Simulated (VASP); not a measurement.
Li: single point with PBEsol

Crystal: Li.

```xyz
1
Lattice="1.7156 1.7156 1.7156 -1.7156 1.7156 1.7156 -1.7156 -1.7156 1.7156" Properties=species:S:1:pos:R:3 pbc="T T T"
Li    0.0000    0.0000    0.0000
```

```yaml
Program: VASP 6.6.1
Task: single point
Functional: PBEsol
Potentials_or_basis: VASP PAW PBE potentials, release 64 (Li_sv)
Cutoff: 750 eV
k_mesh: 16 × 16 × 16
Occupations: fermi-dirac, width 0.1 eV
Spin: no spin polarisation
```

* Pressure: -0.1 GPa
* Band gap on the k mesh: zero (an odd number of electrons rules out a gap without spin polarisation)

Levels at points of the mesh, in eV from the Fermi level:
```csv
k point,band 1,band 2,band 3,band 4,band 5,band 6
"(0.00, 0.00, 0.00)",-45.89,-3.57,14.67,14.67,14.67,19.41
"(0.50, 0.00, 0.00)",-45.87,0.25,3.27,10.41,11.88,13.65
"(0.50, 0.50, 0.50)",-45.86,5.54,5.54,5.54,7.79,7.79
```

Run time: 26 s on 1 thread of Intel(R) Xeon(R) Processor (Emerald Rapids), on a shared host, peak memory 0.16 GiB.

Caveat: the PAW data sets were made with another functional, which shifts forces and pressure a little.
